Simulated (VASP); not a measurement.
# BAs in VASP: single point with PBE+D3(BJ)

Aim: the single point of BAs with PBE+D3(BJ).

All numbers are computed with VASP 6.6.1; they aren't measurements. Logs are shortened: lines on timing, memory, paths and dates and some standing lists are left out, and cuts for length are marked.

### 1 The cell of the first run

The cell holds a slab with vacuum, 2 atoms: a = 3.372 Å, b = 3.372 Å, c = 21.060 Å, α = 90.00°, β = 90.00°, γ = 120.00°.

### 2 Single point, PBE+D3(BJ)

INCAR reads:

```
PREC = Accurate
ENCUT = 420
EDIFF = 1E-6
ISMEAR = 0
SIGMA = 0.04
LREAL = False
LASPH = True
NELM = 120
ALGO = Normal
ISIF = 2
LWAVE = False
LCHARG = True
LDIPOL = True
IDIPOL = 3
DIPOL = 0.5 0.5 0.649
GGA = PE
IVDW = 12
LELF = True
LVHAR = True
LVACPOTAV = True
NBANDS = 11
GGA_COMPAT = False
NELMDL = -8
```

KPOINTS reads:

```
Automatic mesh
0
Gamma
  12 12 1
```

POSCAR reads:

```
BAs
1.0
    3.3719660470      0.0000000000      0.0000000000
   -1.6859830235      2.9202082575      0.0000000000
    0.0000000000      0.0000000000     21.0600000000
B As
1 1
Direct
    0.6666666667      0.3333333333      0.6486078579
    0.0000000000      0.0000000000      0.6490260341
```

Potentials or basis: VASP PAW PBE potentials, release 64 (B, As).

Launch:

```
cat potpaw_PBE.64/B/POTCAR potpaw_PBE.64/As/POTCAR > POTCAR
mpirun -np 1 vasp_std > vasp.out
```

OUTCAR:

```text
PREC = Accurate
   ENCUT = 420
   EDIFF = 1E-6
   ISMEAR = 0
   LREAL = False
   LASPH = True
   NELM = 120
   ISIF = 2
   GGA = PE
   IVDW = 12
   NELMDL = -8
 IVDW          = 12

 ion  position               nearest neighbor table
   1  0.667  0.333  0.649-   2 1.95   2 1.95   2 1.95
   2  0.000  0.000  0.649-   1 1.95   1 1.95   1 1.95

  LATTYP: Found a hexagonal cell.
 ALAT       =     3.3719660470
 C/A-ratio  =     6.2456144891

  Lattice vectors:

 A1 = (   3.3719660470,   0.0000000000,   0.0000000000)
 A2 = (  -1.6859830235,   2.9202082575,   0.0000000000)
 A3 = (   0.0000000000,   0.0000000000,  21.0600000000)

Analysis of symmetry for initial positions (statically):
=====================================================================
 Subroutine PRICEL returns:
 Original cell was already a primitive cell.

 Routine SETGRP: Setting up the symmetry group for a
 hexagonal supercell.

 Subroutine GETGRP returns: Found  6 space group operations
 (whereof  6 operations were pure point group operations)
 out of a pool of 24 trial point group operations.

The static configuration has the point symmetry C_3v.

Analysis of symmetry for dynamics (positions and initial velocities):
=====================================================================
 Subroutine PRICEL returns:
 Original cell was already a primitive cell.

 Routine SETGRP: Setting up the symmetry group for a
 hexagonal supercell.

 Subroutine GETGRP returns: Found  6 space group operations
 (whereof  6 operations were pure point group operations)
 out of a pool of 24 trial point group operations.

The dynamic configuration has the point symmetry C_3v.

 Subroutine INISYM returns: Found  6 space group operations
 (whereof  6 operations are pure point group operations),
 and found     1 'primitive' translations

----------------------------------------------------------------------------------------

                                     Primitive cell

  volume of cell :     207.3745

  direct lattice vectors                    reciprocal lattice vectors
     3.371966047  0.000000000  0.000000000     0.296562891  0.171220665  0.000000000
    -1.685983023  2.920208258  0.000000000     0.000000000  0.342441330  0.000000000
     0.000000000  0.000000000 21.060000000     0.000000000  0.000000000  0.047483381

  length of vectors
     3.371966047  3.371966047 21.060000000     0.342441330  0.342441330  0.047483381

  position of ions in fractional coordinates (direct lattice)
     0.666666667  0.333333333  0.648607858
     0.000000000  0.000000000  0.649026034

  ion indices of the primitive-cell ions
   primitive index   ion index
[... 84 lines left out ...]
   EFERMI_NEDOS =   21; number of points for ismear=-14 and -15
   IALGO  =     38    algorithm
   IMIX   =      4    mixing-type and parameters
     AMIX     =   0.40;   BMIX     =  1.00
     AMIX_MAG =   1.60;   BMIX_MAG =  1.00
  volume/ion in A,a.u.               =     103.69       699.72
  Fermi-wavevector in a.u.,A,eV,Ry     =   0.553163  1.045326  4.163235  0.305989
  Thomas-Fermi vector in A             =   1.585917
   LORBIT       =      0    0 simple, 1 ext, 2 COOP (PROOUT), +10 PAW based schemes
   GGA     = PE    functional components
   LHFCALC =     F    Hartree Fock is set to
   AEXX    =    0.0000 exact exchange contribution
   IVDW    =    12    specifies the selected vdW correction
   LEPSILON=     F    determine dielectric tensor
   LRPA    =     F    only Hartree local field effects (RPA)
 non-spin polarized calculation
 Gauss-broadening in eV      SIGMA  =   0.04
  energy-cutoff  :      420.00
  volume of cell :      207.37
 maximum number of plane-waves:      4087
 NGX is ok and might be reduce to    24
   NGX = 11   NGY = 11   NGZ = 71

 dipolmoment           0.000000      0.000000      0.000130 electrons x Angstroem

 number of electron       8.0000000 magnetization

 dipolmoment           0.000000      0.000000     -0.000411 electrons x Angstroem

 Free energy of the ion-electron system (eV)
  ---------------------------------------------------
  ext. energy  EPLUGINS =         0.00000000
  ---------------------------------------------------
  free energy    TOTEN  =       -10.63996448 eV

  energy without entropy =      -10.63996448  energy(sigma->0) =      -10.63996448

 E-fermi :  -3.2387     XC(G=0):  -2.0703

 val. band max:       -3.4831847420   @ k =   0.3333   0.3333   0.0000
 cond. band min:      -2.7418272328   @ k =   0.3333   0.3333   0.0000
 fundamental gap:      0.7413575092
 Fermi energy:        -3.2387241415

 k-point     1 :       0.0000    0.0000    0.0000
  band No.  band energies     occupation
      1     -17.3562      2.00000
      2      -7.4526      2.00000
      3      -5.0038      2.00000
      4      -5.0038      2.00000
      5       0.1187      0.00000
      6       0.4347      0.00000
      7       1.1596      0.00000
      8       1.3660      0.00000
      9       1.3660      0.00000
     10       1.4670      0.00000
     11       2.3795      0.00000
[... 239 lines left out ...]
 k-point    19 :       0.3333    0.3333    0.0000
  band No.  band energies     occupation
      1     -14.4203      2.00000
      2     -11.4061      2.00000
      3      -9.5159      2.00000
      4      -3.4832      2.00000
      5      -2.7418      0.00000
      6       2.9116      0.00000
      7       3.1699      0.00000
      8       5.0009      0.00000
      9       5.6947      0.00000
     10       6.0536      0.00000
     11       6.4951      0.00000

------------------------ aborting loop because EDIFF is reached ----------------------------------------

 Edisp (eV)   -0.26299

 E8    (eV) :    -0.1116

  FORCE on cell =-STRESS in cart. coord.  units (eV):
  Direction    XX          YY          ZZ          XY          YZ          ZX
  --------------------------------------------------------------------------------------
  -------------------------------------------------------------------------------------
  Total       0.29235     0.29235    -0.00693     0.00000     0.00000     0.00000
  in kB       2.25872     2.25872    -0.05358     0.00000     0.00000     0.00000
  external pressure =        1.49 kB  Pullay stress =        0.00 kB

 VOLUME and BASIS-vectors are now :
 -----------------------------------------------------------------------------
  energy-cutoff  :      420.00
  volume of cell :      207.37
      direct lattice vectors                 reciprocal lattice vectors
     3.371966047  0.000000000  0.000000000     0.296562891  0.171220665  0.000000000
    -1.685983023  2.920208258  0.000000000     0.000000000  0.342441330  0.000000000
     0.000000000  0.000000000 21.060000000     0.000000000  0.000000000  0.047483381

 POSITION                                       TOTAL-FORCE (eV/Angst)
 -----------------------------------------------------------------------------------
      1.68598      0.97340     13.65968        -0.000000      0.000000      0.009810
      0.00000      0.00000     13.66849         0.000000      0.000000     -0.009810
 -----------------------------------------------------------------------------------
    total drift:                                0.000001     -0.000000      0.000046

  FREE ENERGIE OF THE ION-ELECTRON SYSTEM (eV)
  ---------------------------------------------------
  free  energy   TOTEN  =       -10.9029513097 eV

  energy  without entropy=      -10.9029513097  energy(sigma->0) =      -10.90295131

 vacuum level on the upper side and lower side of the slab         1.397         1.405
```

OSZICAR:

```text
N       E                     dE             d eps       ncg     rms          rms(c)
DAV:   1     0.439876564440E+02    0.43988E+02   -0.22424E+03   418   0.399E+02
DAV:   2    -0.696727646112E+01   -0.50955E+02   -0.45472E+02   596   0.848E+01
DAV:   3    -0.113005816936E+02   -0.43333E+01   -0.43263E+01   561   0.323E+01
[... 15 lines left out ...]
DAV:  19    -0.106399283799E+02   -0.45301E-04   -0.44413E-06   514   0.791E-03    0.777E-03
DAV:  20    -0.106399516509E+02   -0.23271E-04   -0.22165E-06   486   0.531E-03    0.504E-04
DAV:  21    -0.106399600781E+02   -0.84272E-05   -0.31282E-07   499   0.179E-03    0.193E-03
DAV:  22    -0.106399635148E+02   -0.34367E-05   -0.16856E-07   468   0.114E-03    0.519E-04
DAV:  23    -0.106399644796E+02   -0.96480E-06   -0.43014E-08   503   0.625E-04
   1 F= -.10902951E+02 E0= -.10902951E+02  d E =-.188359E-19
```

Run time: 61 s. Hardware: 1 thread of Intel Xeon Platinum 8375C at 2.90GHz (Ice Lake), shared host; peak memory 0.27 GiB.

What came out:

| Item | Value |
| --- | --- |
| Free energy | -10.9030 eV |
| Largest force | 0.010 eV/Å |
| Band gap on the k mesh | 0.74 eV |
| Dispersion energy per atom | -0.131 eV |

Forces on the atoms (eV/Å):
```
B    0.000  0.000  0.010
As   0.000  0.000 -0.010
```

Caveat: semilocal functionals underestimate gaps, and a narrow one can read as zero.
